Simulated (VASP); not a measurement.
# BiTe (P4/nmm) in VASP: notebook, part 2 of 3

VASP 6.6.1. The steps go on from the part before.

**3. Single point, PBE**

This run uses another cell than the first one, of 32.79 Å³/atom.

The input, INCAR:

```
PREC = Accurate
ENCUT = 500
EDIFF = 1E-6
ISMEAR = 0
SIGMA = 0.05
LREAL = False
LASPH = True
NELM = 120
ALGO = Normal
ISIF = 2
LWAVE = False
LCHARG = False
GGA = PE
NBANDS = 29
GGA_COMPAT = False
```

The input, KPOINTS:

```
Automatic mesh
0
Gamma
  9 9 12
```

The input, POSCAR:

```
BiTe
1.0
    5.6167168829      0.0000000000      0.0000000000
    0.0000000000      5.6167168829      0.0000000000
    0.0000000000      0.0000000000      4.1573585344
Bi Te
2 2
Direct
    0.5000000000      0.0000000000      0.3493954278
    0.0000000000      0.5000000000      0.6506045722
    0.0000000000      0.0000000000      0.0000000000
    0.5000000000      0.5000000000      0.0000000000
```

Potentials or basis: VASP PAW PBE potentials, release 64 (Bi_d, Te).

On the command line:

```
$ cat potpaw_PBE.64/Bi_d/POTCAR potpaw_PBE.64/Te/POTCAR > POTCAR
$ mpirun -np 1 vasp_std > vasp.out
```

OUTCAR:

```text
PREC = Accurate
   ENCUT = 500
   EDIFF = 1E-6
   ISMEAR = 0
   LREAL = False
   LASPH = True
   NELM = 120
   ISIF = 2
   GGA = PE

 ion  position               nearest neighbor table
   1  0.500  0.000  0.349-   3 3.16   4 3.16   4 3.16   3 3.16
   2  0.000  0.500  0.651-   3 3.16   4 3.16   3 3.16   4 3.16
   3  0.000  0.000  0.000-   1 3.16   2 3.16   2 3.16   1 3.16
   4  0.500  0.500  0.000-   1 3.16   2 3.16   1 3.16   2 3.16

  LATTYP: Found a simple tetragonal cell.
 ALAT       =     5.6167168829
 C/A-ratio  =     0.7401759108

  Lattice vectors:

 A1 = (   5.6167168829,   0.0000000000,   0.0000000000)
 A2 = (   0.0000000000,   5.6167168829,   0.0000000000)
 A3 = (   0.0000000000,   0.0000000000,   4.1573585344)

Analysis of symmetry for initial positions (statically):
=====================================================================
 Subroutine PRICEL returns:
 Original cell was already a primitive cell.

 Routine SETGRP: Setting up the symmetry group for a
 simple tetragonal supercell.

 Subroutine GETGRP returns: Found 16 space group operations
 (whereof  8 operations were pure point group operations)
 out of a pool of 16 trial point group operations.

The static configuration has the point symmetry D_2d.
 The point group associated with its full space group is D_4h.

Analysis of symmetry for dynamics (positions and initial velocities):
=====================================================================
 Subroutine PRICEL returns:
 Original cell was already a primitive cell.

 Routine SETGRP: Setting up the symmetry group for a
 simple tetragonal supercell.

 Subroutine GETGRP returns: Found 16 space group operations
 (whereof  8 operations were pure point group operations)
 out of a pool of 16 trial point group operations.

The dynamic configuration has the point symmetry D_2d.
 The point group associated with its full space group is D_4h.

 Subroutine INISYM returns: Found 16 space group operations
 (whereof  8 operations are pure point group operations),
 and found     1 'primitive' translations

----------------------------------------------------------------------------------------

                                     Primitive cell

  volume of cell :     131.1543

  direct lattice vectors                    reciprocal lattice vectors
     5.616716883  0.000000000  0.000000000     0.178039951  0.000000000  0.000000000
     0.000000000  5.616716883  0.000000000     0.000000000  0.178039951  0.000000000
     0.000000000  0.000000000  4.157358534     0.000000000  0.000000000  0.240537349

  length of vectors
     5.616716883  5.616716883  4.157358534     0.178039951  0.178039951  0.240537349

  position of ions in fractional coordinates (direct lattice)
     0.500000000  0.000000000  0.349395428
     0.000000000  0.500000000  0.650604572
     0.000000000  0.000000000  0.000000000
     0.500000000  0.500000000  0.000000000

  ion indices of the primitive-cell ions
   primitive index   ion index
                 1           1
                 2           2
                 3           3
                 4           4

----------------------------------------------------------------------------------------

 KPOINTS: Automatic mesh

Automatic generation of k-mesh.
 Grid dimensions read from file:
 generate k-points for:    9    9   12

 Generating k-lattice:

  Cartesian coordinates                     Fractional coordinates (reciprocal lattice)
     0.019782217  0.000000000  0.000000000     0.111111111  0.000000000  0.000000000
     0.000000000  0.019782217  0.000000000     0.000000000  0.111111111  0.000000000
     0.000000000  0.000000000  0.020044779     0.000000000  0.000000000  0.083333333

  Length of vectors
     0.019782217  0.019782217  0.020044779

  Shift w.r.t. Gamma in fractional coordinates (k-lattice)
     0.000000000  0.000000000  0.000000000

 Subroutine IBZKPT returns following result:
 ===========================================

 Found    105 irreducible k-points:

 Following reciprocal coordinates:
            Coordinates               Weight
  0.000000  0.000000  0.000000      1.000000
  0.111111  0.000000  0.000000      4.000000
  0.222222  0.000000  0.000000      4.000000
  0.333333  0.000000  0.000000      4.000000
  0.444444  0.000000  0.000000      4.000000
  0.111111  0.111111  0.000000      4.000000
[... 16 lines left out ...]
  0.333333  0.111111  0.083333     16.000000
  0.444444  0.111111  0.083333     16.000000
 [... further k-points ...]
   k-points           NKPTS =    105   k-points in BZ     NKDIM =    105   number of bands    NBANDS=     29
   number of dos      NEDOS =    301   number of ions     NIONS =      4
   total plane-waves  NPLWV =  52920
   dimension x,y,z NGX =    42 NGY =   42 NGZ =   30
   dimension x,y,z NGXF=    84 NGYF=   84 NGZF=   60
   ions per type =               2   2
   NGX,Y,Z   is equivalent  to a cutoff of  12.43, 12.43, 12.00 a.u.
   NGXF,Y,Z  is equivalent  to a cutoff of  24.86, 24.86, 23.99 a.u.
 SYSTEM =  unknown system
   PREC   = accura    normal or accurate (medium, high low for compatibility)
   ISTART =      0    job   : 0-new  1-cont  2-samecut
   ICHARG =      2    charge: 1-file 2-atom 10-const
   ISPIN  =      1    spin polarized calculation?
   LNONCOLLINEAR =      F non collinear calculations
   LSORBIT =      F    spin-orbit coupling
   LASPH  =      T    aspherical Exc in radial PAW
   ENCUT  =  500.0 eV  36.75 Ry    6.06 a.u.  10.24 10.24  7.58*2*pi/ulx,y,z
   NELM   =    120;   NELMIN=  2; NELMDL= -5     # of ELM steps
   EDIFF  = 0.1E-05   stopping-criterion for ELM
   LREAL  =      F    real-space projection
   EDIFFG = 0.1E-04   stopping-criterion for IOM
   NSW    =      0    number of steps for IOM
   IBRION =     -1    ionic relax: 0-MD 1-quasi-New 2-CG
   NFREE  =      0    steps in history (QN), initial steepest desc. (CG)
   ISIF   =      2    stress and relaxation
   ISYM   =      2    0-nonsym 1-usesym 2-fastsym
   POTIM  = 0.5000    time-step for ionic-motion
   TEBEG  =    0.0;   TEEND  =   0.0 temperature during run
   PSTRESS=    0.0 pullay stress
   NELECT =      42.0000    total number of electrons
   NUPDOWN=      -1.0000    fix difference up-down
   EMIN   =  10.00;   EMAX   =-10.00  energy-range for DOS
   EFERMI =   0.00;   METHOD = LEGACY
   ISMEAR =     0;   SIGMA  =   0.05  broadening in eV -4-tet -1-fermi 0-gaus
   EFERMI_NEDOS =   21; number of points for ismear=-14 and -15
   IALGO  =     38    algorithm
   IMIX   =      4    mixing-type and parameters
     AMIX     =   0.40;   BMIX     =  1.00
     AMIX_MAG =   1.60;   BMIX_MAG =  1.00
  volume/ion in A,a.u.               =      32.79       221.27
  Fermi-wavevector in a.u.,A,eV,Ry     =   1.120032  2.116553 17.068122  1.254472
  Thomas-Fermi vector in A             =   2.256675
   LORBIT       =      0    0 simple, 1 ext, 2 COOP (PROOUT), +10 PAW based schemes
   GGA     = PE    functional components
   LHFCALC =     F    Hartree Fock is set to
   AEXX    =    0.0000 exact exchange contribution
   IVDW    =     0    specifies the selected vdW correction
   LEPSILON=     F    determine dielectric tensor
   LRPA    =     F    only Hartree local field effects (RPA)
 non-spin polarized calculation
 Gauss-broadening in eV      SIGMA  =   0.05
  energy-cutoff  :      500.00
  volume of cell :      131.15
 maximum number of plane-waves:      3352
 NGX is ok and might be reduce to    42

 number of electron      42.0000006 magnetization

 Free energy of the ion-electron system (eV)
  ---------------------------------------------------
  ext. energy  EPLUGINS =         0.00000000
  ---------------------------------------------------
  free energy    TOTEN  =       -13.91889197 eV

  energy without entropy =      -13.91503031  energy(sigma->0) =      -13.91696114

 E-fermi :   7.0504     XC(G=0):  -9.6588

 val. band max:        7.0457778758   @ k =   0.4444   0.2222   0.3333
 cond. band min:       7.0628354174   @ k =   0.2222   0.0000   0.0833
 fundamental gap:      0.0170575417
 Fermi energy:         7.0503503038

 k-point     1 :       0.0000    0.0000    0.0000
  band No.  band energies     occupation
      1     -16.3696      2.00000
      2     -16.3677      2.00000
      3     -16.3509      2.00000
      4     -16.3389      2.00000
      5     -16.3278      2.00000
      6     -16.3270      2.00000
[... 757 lines left out ...]
     28      12.6369      0.00000
     29      13.0628      0.00000

 [... further k-points ...]
[... 5 lines left out ...]
  --------------------------------------------------------------------------------------
  -------------------------------------------------------------------------------------
  Total        0.0541781      0.0541781     -0.1938446      0.0000000      0.0000000      0.0000000
  in kB        0.6618383      0.6618383     -2.3680007      0.0000000      0.0000000      0.0000000
  external PRESSURE =      -0.3481080 kB  Pullay stress =       0.0000000 kB

 VOLUME and BASIS-vectors are now :
 -----------------------------------------------------------------------------
  energy-cutoff  :      500.00
  volume of cell :      131.15
      direct lattice vectors                 reciprocal lattice vectors
     5.616716883  0.000000000  0.000000000     0.178039951  0.000000000  0.000000000
     0.000000000  5.616716883  0.000000000     0.000000000  0.178039951  0.000000000
     0.000000000  0.000000000  4.157358534     0.000000000  0.000000000  0.240537349

 POSITION                                       TOTAL-FORCE (eV/Angst)
 -----------------------------------------------------------------------------------
      2.80836      0.00000      1.45256        -0.000000      0.000000      0.025457
      0.00000      2.80836      2.70480         0.000000      0.000000     -0.025457
      0.00000      0.00000      0.00000        -0.000000     -0.000000     -0.000000
      2.80836      2.80836      0.00000         0.000000      0.000000     -0.000000
 -----------------------------------------------------------------------------------
    total drift:                                0.000000      0.000000     -0.000000

  FREE ENERGIE OF THE ION-ELECTRON SYSTEM (eV)
  ---------------------------------------------------
  free  energy   TOTEN  =       -13.9188919680 eV

  energy  without entropy=      -13.9150303097  energy(sigma->0) =      -13.91696114
```

OSZICAR:

```text
N       E                     dE             d eps       ncg     rms          rms(c)
DAV:   1     0.389385680087E+03    0.38939E+03   -0.19523E+04  6090   0.143E+03
DAV:   2     0.255731657377E+02   -0.36381E+03   -0.35467E+03  6244   0.386E+02
DAV:   3    -0.124647778176E+02   -0.38038E+02   -0.37205E+02  7559   0.137E+02
DAV:   4    -0.140024404536E+02   -0.15377E+01   -0.15298E+01  6999   0.289E+01
DAV:   5    -0.140789726083E+02   -0.76532E-01   -0.76526E-01  8832   0.645E+00    0.698E+00
DAV:   6    -0.139149227335E+02    0.16405E+00   -0.46288E-01  7238   0.356E+00    0.471E+00
DAV:   7    -0.139205888528E+02   -0.56661E-02   -0.12837E-01  7481   0.144E+00    0.104E+00
DAV:   8    -0.139186570370E+02    0.19318E-02   -0.16796E-02  6944   0.772E-01    0.418E-01
DAV:   9    -0.139188985963E+02   -0.24156E-03   -0.26400E-03  6890   0.269E-01    0.131E-01
DAV:  10    -0.139188940677E+02    0.45286E-05   -0.14013E-04  8135   0.658E-02    0.587E-02
DAV:  11    -0.139188964924E+02   -0.24247E-05   -0.49629E-05  7263   0.387E-02    0.240E-02
DAV:  12    -0.139188918153E+02    0.46771E-05   -0.10975E-05  6020   0.195E-02    0.778E-03
DAV:  13    -0.139188919680E+02   -0.15271E-06   -0.11740E-06  4286   0.582E-03
   1 F= -.13918892E+02 E0= -.13916961E+02  d E =-.386166E-02
```

Run time: 3.4 min. Hardware: 1 thread of Oxide Virtual Turin-like, shared host; peak memory 0.41 GiB.

What came out:

- Free energy: -13.9189 eV
- Pressure: 0.0 GPa
- Largest force: 0.025 eV/Å
- Band gap on the k mesh: zero (bands 21 and 22 overlap by 2.51 eV)

Forces in eV/Å, atoms in the order of the input:
```
Bi   0.000  0.000  0.025
Bi   0.000  0.000 -0.025
Te   0.000  0.000  0.000
Te   0.000  0.000  0.000
```

Stress tensor (GPa, compression positive):
```
 0.07  0.00  0.00
 0.00  0.07  0.00
 0.00  0.00 -0.24
```

Caveat: spin-orbit coupling is left out, which moves the levels of the heavy elements.

(Continued in part 3 of 3.)

The gap in the log of VASP goes by the Fermi energy; the results here count the filled bands.